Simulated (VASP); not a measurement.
# Nd (Im-3m) in VASP: a series of runs

Nd is run at these levels: PBEsol; tasks: single point.

Program: VASP 6.6.1. These are calculated values, not measurements. Logs are shortened: lines on timing, memory, paths and dates and some standing lists are left out, and cuts for length are marked.

### Step 1. The cell of the first run

It takes space group Im-3m (No. 229, cubic). Conventional cell: a = 3.924 Å, b = 3.924 Å, c = 3.924 Å, α = 90.00°, β = 90.00°, γ = 90.00°. Within 4.5 Å of Nd (site symmetry m-3m) lie 14 Nd at 3.40 to 3.92 Å.

This isn't the form of Nd at room conditions, which is double hcp.

### Step 2. Single point, PBEsol, collinear spin, ferromagnetic start

Input file INCAR:

```
ALGO     = Normal         # electronic algorithm
EDIFF    = 1E-6           # SCF threshold, eV
ENCUT    = 600            # plane-wave cutoff, eV
GGA      = PS             # functional
GGA_COMPAT= F            
ISIF     = 2              # what is computed and relaxed
ISMEAR   = -1             # smearing method
ISPIN    = 2              # spin polarisation
LASPH    = T              # aspherical terms in the spheres
LCHARG   = F              # write CHGCAR
LMAXMIX  = 6              # l up to which the mixer works
LORBIT   = 11             # projections on sites
LREAL    = F              # projectors in reciprocal space
LWAVE    = F              # write WAVECAR
MAGMOM   = 3.9            # initial moments
NBANDS   = 17             # bands
NELM     = 200            # most SCF steps
PREC     = Accurate       # precision mode
SIGMA    = 0.1            # smearing width, eV
```

Input file KPOINTS:

```
k-points
0
Gamma
  7 7 7
```

Input file POSCAR:

```
Nd
1.0
   -1.9619733021      1.9619733021      1.9619733021
    1.9619733021     -1.9619733021      1.9619733021
    1.9619733021      1.9619733021     -1.9619733021
Nd
1
Direct
   -0.0154844321     -0.0060160276     -0.0020145611
```

Potentials or basis: VASP PAW PBE potentials, release 64 (Nd).

Run with:

```console
cat potpaw_PBE.64/Nd/POTCAR > POTCAR
mpirun -np 1 vasp_std > vasp.out
```

OUTCAR:

```text
EDIFF = 1E-6
   ENCUT = 600
   GGA = PS
   ISIF = 2
   ISMEAR = -1
   ISPIN = 2
   LASPH = T
   LORBIT = 11
   LREAL = F
   NELM = 200
   PREC = Accurate

 ion  position               nearest neighbor table
   1  0.985  0.994  0.998-

  LATTYP: Found a body centered cubic cell.
 ALAT       =     3.9239466042

  Lattice vectors:

 A1 = (  -1.9619733021,   1.9619733021,   1.9619733021)
 A2 = (   1.9619733021,  -1.9619733021,   1.9619733021)
 A3 = (   1.9619733021,   1.9619733021,  -1.9619733021)

Analysis of symmetry for initial positions (statically):
=====================================================================
 Subroutine PRICEL returns:
 Original cell was already a primitive cell.

 Routine SETGRP: Setting up the symmetry group for a
 body centered cubic supercell.

 Subroutine GETGRP returns: Found 48 space group operations
 (whereof  1 operations were pure point group operations)
 out of a pool of 48 trial point group operations.

The static configuration has the point symmetry C_1 .
 The point group associated with its full space group is O_h .

Analysis of symmetry for dynamics (positions and initial velocities):
=====================================================================
 Subroutine PRICEL returns:
 Original cell was already a primitive cell.

 Routine SETGRP: Setting up the symmetry group for a
 body centered cubic supercell.

 Subroutine GETGRP returns: Found 48 space group operations
 (whereof  1 operations were pure point group operations)
 out of a pool of 48 trial point group operations.

The dynamic configuration has the point symmetry C_1 .
 The point group associated with its full space group is O_h .

Analysis of structural, dynamic, and magnetic symmetry:
=====================================================================
 Subroutine PRICEL returns:
 Original cell was already a primitive cell.

 Routine SETGRP: Setting up the symmetry group for a
 body centered cubic supercell.

 Subroutine GETGRP returns: Found 48 space group operations
 (whereof  1 operations were pure point group operations)
 out of a pool of 48 trial point group operations.

The overall configuration has the point symmetry C_1 .
 The point group associated with its full space group is O_h .

 Subroutine INISYM returns: Found 48 space group operations
 (whereof  1 operations are pure point group operations),
 and found     1 'primitive' translations

----------------------------------------------------------------------------------------

                                     Primitive cell

  volume of cell :      30.2092

  direct lattice vectors                    reciprocal lattice vectors
    -1.961973302  1.961973302  1.961973302     0.000000000  0.254845466  0.254845466
     1.961973302 -1.961973302  1.961973302     0.254845466  0.000000000  0.254845466
     1.961973302  1.961973302 -1.961973302     0.254845466  0.254845466  0.000000000

  length of vectors
     3.398237442  3.398237442  3.398237442     0.360405914  0.360405914  0.360405914

  position of ions in fractional coordinates (direct lattice)
     0.984515568  0.993983972  0.997985439

  ion indices of the primitive-cell ions
   primitive index   ion index
                 1           1

----------------------------------------------------------------------------------------

 KPOINTS: k-points

Automatic generation of k-mesh.
 Grid dimensions read from file:
 generate k-points for:    7    7    7

 Generating k-lattice:

  Cartesian coordinates                     Fractional coordinates (reciprocal lattice)
     0.000000000  0.036406495  0.036406495     0.142857143  0.000000000  0.000000000
     0.036406495  0.000000000  0.036406495     0.000000000  0.142857143  0.000000000
     0.036406495  0.036406495  0.000000000     0.000000000  0.000000000  0.142857143

  Length of vectors
     0.051486559  0.051486559  0.051486559

  Shift w.r.t. Gamma in fractional coordinates (k-lattice)
     0.000000000  0.000000000  0.000000000

 Subroutine IBZKPT returns following result:
 ===========================================

 Found     20 irreducible k-points:

 Following reciprocal coordinates:
            Coordinates               Weight
  0.000000  0.000000  0.000000      1.000000
  0.142857  0.000000  0.000000     12.000000
  0.285714  0.000000  0.000000     12.000000
  0.428571  0.000000  0.000000     12.000000
  0.142857  0.142857  0.000000     24.000000
  0.285714  0.142857 -0.000000     48.000000
[... 12 lines left out ...]
 -0.428571 -0.428571  0.285714      8.000000
 -0.428571  0.428571  0.428571      6.000000
   k-points           NKPTS =     20   k-points in BZ     NKDIM =     20   number of bands    NBANDS=     17
   number of dos      NEDOS =    301   number of ions     NIONS =      1
   total plane-waves  NPLWV =  21952
   dimension x,y,z NGX =    28 NGY =   28 NGZ =   28
   dimension x,y,z NGXF=    56 NGYF=   56 NGZF=   56
   ions per type =               1
   NGX,Y,Z   is equivalent  to a cutoff of  13.70, 13.70, 13.70 a.u.
   NGXF,Y,Z  is equivalent  to a cutoff of  27.40, 27.40, 27.40 a.u.
 SYSTEM =  unknown system
   PREC   = accura    normal or accurate (medium, high low for compatibility)
   ISTART =      0    job   : 0-new  1-cont  2-samecut
   ICHARG =      2    charge: 1-file 2-atom 10-const
   ISPIN  =      2    spin polarized calculation?
   LNONCOLLINEAR =      F non collinear calculations
   LSORBIT =      F    spin-orbit coupling
   LASPH  =      T    aspherical Exc in radial PAW
   ENCUT  =  600.0 eV  44.10 Ry    6.64 a.u.   6.79  6.79  6.79*2*pi/ulx,y,z
   NELM   =    200;   NELMIN=  2; NELMDL= -5     # of ELM steps
   EDIFF  = 0.1E-05   stopping-criterion for ELM
   LREAL  =      F    real-space projection
   EDIFFG = 0.1E-04   stopping-criterion for IOM
   NSW    =      0    number of steps for IOM
   IBRION =     -1    ionic relax: 0-MD 1-quasi-New 2-CG
   NFREE  =      0    steps in history (QN), initial steepest desc. (CG)
   ISIF   =      2    stress and relaxation
   ISYM   =      2    0-nonsym 1-usesym 2-fastsym
   POTIM  = 0.5000    time-step for ionic-motion
   TEBEG  =    0.0;   TEEND  =   0.0 temperature during run
   PSTRESS=    0.0 pullay stress
   NELECT =      14.0000    total number of electrons
   NUPDOWN=      -1.0000    fix difference up-down
   EMIN   =  10.00;   EMAX   =-10.00  energy-range for DOS
   EFERMI =   0.00;   METHOD = LEGACY
   ISMEAR =    -1;   SIGMA  =   0.10  broadening in eV -4-tet -1-fermi 0-gaus
   EFERMI_NEDOS =   21; number of points for ismear=-14 and -15
   IALGO  =     38    algorithm
   IMIX   =      4    mixing-type and parameters
     AMIX     =   0.40;   BMIX     =  1.00
     AMIX_MAG =   1.60;   BMIX_MAG =  1.00
  volume/ion in A,a.u.               =      30.21       203.86
  Fermi-wavevector in a.u.,A,eV,Ry     =   1.266887  2.394069 21.837374  1.605002
  Thomas-Fermi vector in A             =   2.400064
   LORBIT       =     11    0 simple, 1 ext, 2 COOP (PROOUT), +10 PAW based schemes
   GGA     = PS    functional components
   LHFCALC =     F    Hartree Fock is set to
   AEXX    =    0.0000 exact exchange contribution
   IVDW    =     0    specifies the selected vdW correction
   LEPSILON=     F    determine dielectric tensor
   LRPA    =     F    only Hartree local field effects (RPA)
 spin polarized calculation
  energy-cutoff  :      600.00
  volume of cell :       30.21
 maximum number of plane-waves:      1016
   NGX = 13   NGY = 13   NGZ = 13

 number of electron      14.0000000 magnetization       4.2079935

 Free energy of the ion-electron system (eV)
  ---------------------------------------------------
  ext. energy  EPLUGINS =         0.00000000
  ---------------------------------------------------
  free energy    TOTEN  =        -6.83117878 eV

  energy without entropy =       -6.56507987  energy(sigma->0) =       -6.69812932

 E-fermi :   5.3136     XC(G=0): -10.5903

 val. band max:        5.3079183664   @ k =  -0.1429   0.1429   0.1429
 cond. band min:       5.3313722418   @ k =   0.1429   0.1429   0.1429
 fundamental gap:      0.0234538754
 Fermi energy:         5.3135759400

 spin component 1

 k-point     1 :       0.0000    0.0000    0.0000
  band No.  band energies     occupation
      1     -32.0275      1.00000
      2     -12.3683      1.00000
      3     -12.3683      1.00000
      4     -12.3683      1.00000
      5       1.2241      1.00000
      6       5.1515      0.83493
[... 9 lines left out ...]
     16       9.6090      0.00000
     17       9.6090      0.00000

 k-point     2 :       0.1429    0.0000    0.0000
  band No.  band energies     occupation
      1     -31.9821      1.00000
      2     -12.7257      1.00000
      3     -12.4717      1.00000
      4     -12.3731      1.00000
      5       1.9378      1.00000
      6       5.0542      0.93048
[... 9 lines left out ...]
     16       9.1477      0.00000
     17       9.6972      0.00000
[... 328 lines left out ...]
      6       3.6594      1.00000
[... 9 lines left out ...]
     16      11.0399      0.00000
     17      15.0041      0.00000

 k-point    20 :      -0.4286    0.4286    0.4286
  band No.  band energies     occupation
      1     -31.6254      1.00000
      2     -13.5094      1.00000
      3     -13.4406      1.00000
      4     -13.4406      1.00000
      5       3.1150      1.00000
      6       3.3051      1.00000
[... 9 lines left out ...]
     16      11.9923      0.00000
     17      12.7017      0.00000
 Fermi energy:         5.3135759400

 spin component 2

 k-point     1 :       0.0000    0.0000    0.0000
  band No.  band energies     occupation
      1     -30.3424      1.00000
      2     -10.9603      1.00000
      3     -10.9603      1.00000
      4     -10.9603      1.00000
      5       2.3055      1.00000
      6       7.0813      0.00000
[... 9 lines left out ...]
     16      10.5271      0.00000
     17      10.5271      0.00000

 k-point     2 :       0.1429    0.0000    0.0000
  band No.  band energies     occupation
      1     -30.2939      1.00000
      2     -11.3372      1.00000
      3     -11.0678      1.00000
      4     -10.9661      1.00000
      5       3.0314      1.00000
      6       6.7952      0.00000
[... 9 lines left out ...]
     16      10.1507      0.00000
     17      10.6680      0.00000
[... 341 lines left out ...]
 k-point    20 :      -0.4286    0.4286    0.4286
  band No.  band energies     occupation
      1     -29.9120      1.00000
      2     -12.1480      1.00000
      3     -12.0740      1.00000
      4     -12.0740      1.00000
      5       4.0228      1.00000
      6       4.2228      0.99998
[... 9 lines left out ...]
     16      13.1419      0.00000
     17      13.9902      0.00000

------------------------ aborting loop because EDIFF is reached ----------------------------------------

  FORCE on cell =-STRESS in cart. coord.  units (eV):
  Direction    XX          YY          ZZ          XY          YZ          ZX
  --------------------------------------------------------------------------------------
  -------------------------------------------------------------------------------------
  Total       -0.2530249     -0.2530249     -0.2530249     -0.0000000     -0.0000000      0.0000000
  in kB      -13.4194448    -13.4194448    -13.4194448     -0.0000000     -0.0000000      0.0000000
  external PRESSURE =     -13.4194448 kB  Pullay stress =       0.0000000 kB

 VOLUME and BASIS-vectors are now :
 -----------------------------------------------------------------------------
  energy-cutoff  :      600.00
  volume of cell :       30.21
      direct lattice vectors                 reciprocal lattice vectors
    -1.961973302  1.961973302  1.961973302     0.000000000  0.254845466  0.254845466
     1.961973302 -1.961973302  1.961973302     0.254845466  0.000000000  0.254845466
     1.961973302  1.961973302 -1.961973302     0.254845466  0.254845466  0.000000000

 POSITION                                       TOTAL-FORCE (eV/Angst)
 -----------------------------------------------------------------------------------
      1.97660      1.93944      1.92374        -0.000000      0.000000      0.000000
 -----------------------------------------------------------------------------------
    total drift:                               -0.000005      0.000003     -0.000000

  FREE ENERGIE OF THE ION-ELECTRON SYSTEM (eV)
  ---------------------------------------------------
  free  energy   TOTEN  =        -6.8311787815 eV

  energy  without entropy=       -6.5650798664  energy(sigma->0) =       -6.69812932

 total charge

# of ion       s       p       d       f       tot
--------------------------------------------------
    1        2.018   5.312   0.642   3.252  11.224

 magnetization (x)

# of ion       s       p       d       f       tot
--------------------------------------------------
    1        0.003  -0.082   0.263   3.214   3.398
```

It took 55 s on 1 thread of Intel Xeon 8481C, shared host; peak memory 0.19 GiB.

Results:

```yaml
Free_energy: -6.8312 eV
Pressure: -1.3 GPa
Net_moment: 4.21 μB per cell
Site_moments: Nd +3.40 μB
Valence_electrons_inside_the_program's_atomic_spheres: Nd 11.22
```

Levels at points of the mesh, in eV from the Fermi level:
Spin up:
| k point | band 6 | band 7 | band 8 | band 9 | band 10 | band 11 | band 12 | band 13 |
| --- | --- | --- | --- | --- | --- | --- | --- | --- |
| (0.00, 0.00, 0.00) | -0.16 | -0.16 | -0.16 | 0.13 | 0.13 | 0.13 | 0.14 | 1.64 |
Spin down:
```tsv
k point	band 1	band 2	band 3	band 4	band 5	band 6	band 7	band 8	band 9	band 10
(0.00, 0.00, 0.00)	-35.66	-16.27	-16.27	-16.27	-3.01	1.77	1.77	1.77	2.64	2.64
```

Caveat: the magnetic or orbital state may not be the lowest; the PAW data sets were made with another functional, which shifts forces and pressure a little; spin-orbit coupling is left out, which moves the levels of the heavy elements; semilocal functionals describe open f shells poorly, which spoils levels, moments and volumes.

### Step 3. Single point, PBEsol, collinear spin, ferromagnetic start

This run uses another cell than the first one, of 26.56 Å³/atom.

Input file INCAR:

```
PREC = Accurate ; ENCUT = 600
EDIFF = 1E-6 ; ISMEAR = -1
SIGMA = 0.1 ; LREAL = F
LASPH = T ; NELM = 200
ALGO = Normal ; ISIF = 2
LWAVE = F ; LCHARG = T
ISPIN = 2 ; MAGMOM = 3.9
LORBIT = 11 ; LMAXMIX = 6
GGA = PS ; LELF = T
LVHAR = T ; NBANDS = 17
GGA_COMPAT = F
```

Input file KPOINTS:

```
Automatic mesh
0
Gamma
  7 7 7
```

Input file POSCAR:

```
Nd
1.0
   -1.8794522560      1.8794522560      1.8794522560
    1.8794522560     -1.8794522560      1.8794522560
    1.8794522560      1.8794522560     -1.8794522560
Nd
1
Direct
   -0.0154844321     -0.0060160276     -0.0020145611
```

Potentials or basis: VASP PAW PBE potentials, release 64 (Nd).

Run with:

```console
cat potpaw_PBE.64/Nd/POTCAR > POTCAR
mpirun -np 1 vasp_std > vasp.out
```

OUTCAR:

```text
PREC = Accurate
   ENCUT = 600
   EDIFF = 1E-6
   ISMEAR = -1
   LREAL = F
   LASPH = T
   NELM = 200
   ISIF = 2
   ISPIN = 2
   LORBIT = 11
   GGA = PS

 ion  position               nearest neighbor table
   1  0.985  0.994  0.998-

  LATTYP: Found a body centered cubic cell.
 ALAT       =     3.7589045120

  Lattice vectors:

 A1 = (  -1.8794522560,   1.8794522560,   1.8794522560)
 A2 = (   1.8794522560,  -1.8794522560,   1.8794522560)
 A3 = (   1.8794522560,   1.8794522560,  -1.8794522560)
[... 1002 lines left out ...]
  -------------------------------------------------------------------------------------
  Total        0.1511254      0.1511254      0.1511254      0.0000000      0.0000000      0.0000000
  in kB        9.1178859      9.1178859      9.1178859      0.0000000      0.0000000      0.0000000
  external PRESSURE =       9.1178859 kB  Pullay stress =       0.0000000 kB

 VOLUME and BASIS-vectors are now :
 -----------------------------------------------------------------------------
  energy-cutoff  :      600.00
  volume of cell :       26.56
      direct lattice vectors                 reciprocal lattice vectors
    -1.879452256  1.879452256  1.879452256     0.000000000  0.266034957  0.266034957
     1.879452256 -1.879452256  1.879452256     0.266034957  0.000000000  0.266034957
     1.879452256  1.879452256 -1.879452256     0.266034957  0.266034957  0.000000000

 POSITION                                       TOTAL-FORCE (eV/Angst)
 -----------------------------------------------------------------------------------
      1.89346      1.85787      1.84283        -0.000000     -0.000000      0.000000
 -----------------------------------------------------------------------------------
    total drift:                               -0.000007      0.000003     -0.000000

  FREE ENERGIE OF THE ION-ELECTRON SYSTEM (eV)
  ---------------------------------------------------
  free  energy   TOTEN  =        -6.8369054111 eV

  energy  without entropy=       -6.6123788714  energy(sigma->0) =       -6.72464214

 total charge

# of ion       s       p       d       f       tot
--------------------------------------------------
    1        2.020   5.282   0.751   3.232  11.285

 magnetization (x)

# of ion       s       p       d       f       tot
--------------------------------------------------
    1        0.005  -0.077   0.267   3.161   3.356
```

OSZICAR:

```text
N       E                     dE             d eps       ncg     rms          rms(c)
DAV:   1     0.932094670205E+02    0.93209E+02   -0.58404E+03  1625   0.256E+03
DAV:   2     0.647139017716E+00   -0.92562E+02   -0.80956E+02  2057   0.263E+02
[... 11 lines left out ...]
DAV:  14    -0.683694779675E+01   -0.40192E-03   -0.12094E-03  2209   0.508E-01    0.270E-01
DAV:  15    -0.683689625058E+01    0.51546E-04   -0.11798E-04  2185   0.164E-01    0.107E-01
DAV:  16    -0.683689903383E+01   -0.27832E-05   -0.44386E-05  2043   0.909E-02    0.281E-02
DAV:  17    -0.683690407579E+01   -0.50420E-05   -0.24433E-06  1458   0.225E-02    0.212E-02
DAV:  18    -0.683690583106E+01   -0.17553E-05   -0.10402E-06   763   0.248E-02    0.829E-03
DAV:  19    -0.683690541112E+01    0.41994E-06   -0.41099E-07   722   0.138E-02
   1 F= -.68369054E+01 E0= -.67246421E+01  d E =-.224527E+00  mag=     4.0880
```

stdout:

```text
POSCAR found type information on POSCAR Nd
 POSCAR found :  1 types and       1 ions
 scaLAPACK will be used
 -----------------------------------------------------------------------------
|                                                                             |
|                                                                             |
|     You enforced a specific xc type in the INCAR file but a different       |
|     I HOPE YOU KNOW WHAT YOU ARE DOING!                                     |
|                                                                             |
 -----------------------------------------------------------------------------

 LDA part: xc-table for (Slater+PW92), standard interpolation
 POSCAR, INCAR and KPOINTS ok, starting setup
 FFT: planning ... GRIDC
 FFT: planning ... GRID_SOFT
 FFT: planning ... GRID
 WAVECAR not read
 entering main loop
```

It took 52 s on 1 thread of Intel Xeon 8481C, shared host; peak memory 0.19 GiB.

What came out:

```
Free energy                                           : -6.8369 eV
Pressure                                              : 0.9 GPa
Net moment                                            : 4.09 μB per cell
Site moments                                          : Nd +3.36 μB
Valence electrons inside the program's atomic spheres : Nd 11.29
```

Caveat: the magnetic or orbital state may not be the lowest; the PAW data sets were made with another functional, which shifts forces and pressure a little; spin-orbit coupling is left out, which moves the levels of the heavy elements; semilocal functionals describe open f shells poorly, which spoils levels, moments and volumes. The state reached can hang on the start; a lower one may exist.

(Continued in part 2 of 2.)
